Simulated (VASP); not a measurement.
A run of VASP 6.6.1 is set up as follows.

File INCAR:

```
SYSTEM = GaP
PREC     = Accurate       ! precision mode
ENCUT    = 450            ! plane-wave cutoff, eV
EDIFF    = 1E-7           ! SCF threshold, eV
ISMEAR   = 0              ! smearing method
SIGMA    = 0.02           ! smearing width, eV
LREAL    = .FALSE.        ! projectors in reciprocal space
LASPH    = .TRUE.         ! aspherical terms in the spheres
NELM     = 120            ! most SCF steps
ALGO     = Normal         ! electronic algorithm
ISIF     = 2              ! what is computed and relaxed
LWAVE    = .FALSE.        ! write WAVECAR
LCHARG   = .FALSE.        ! write CHGCAR
GGA      = PS             ! functional
IBRION   = 2              ! ionic algorithm
NSW      = 60             ! ionic steps
EDIFFG   = -0.002         ! ionic threshold
GGA_COMPAT= .FALSE.      
NELMIN   = 4
```

Contents of KPOINTS:

```
regular mesh
0
G
  8 8 8
  0 0 0
```

File POSCAR:

```
GaP
1.0
   -0.0169964821      2.7092392544      2.7262357366
    2.7092392544     -0.0169964821      2.7262357366
    2.6922427723      2.6922427723      0.0000000000
Ga P
1 1
Direct
    0.0000000000      0.0000000000      0.0000000000
    0.2500000000      0.2500000000      0.2500000000
```

Potentials or basis: VASP PAW PBE potentials, release 64 (Ga_d, P).

The run is started by

```bash
$ cat potpaw_PBE.64/Ga_d/POTCAR potpaw_PBE.64/P/POTCAR > POTCAR
$ mpirun -np 1 vasp_std > vasp.out
```

Task: Predict the band gap on the k mesh.

Result: 1.41 eV, indirect (least direct gap 1.77 eV).

Task: Predict the energy gained by relaxing.

Result: 0.2 meV/atom.

Stress tensor (GPa, compression positive):
```
 0.43  0.86  0.00
 0.86  0.43  0.00
 0.00  0.00 -0.05
```

Caveat: the cell differs from its parent crystal (strained cell); the PAW data sets were made with another functional, which shifts forces and pressure a little. A k mesh can miss the band edges.

Timing: the PBEsol relaxation behind this (2 atoms in its input) took 2.1 min of wall time on one MPI rank of Intel Xeon 8259CL. The host was shared with other jobs, which can slow a run.
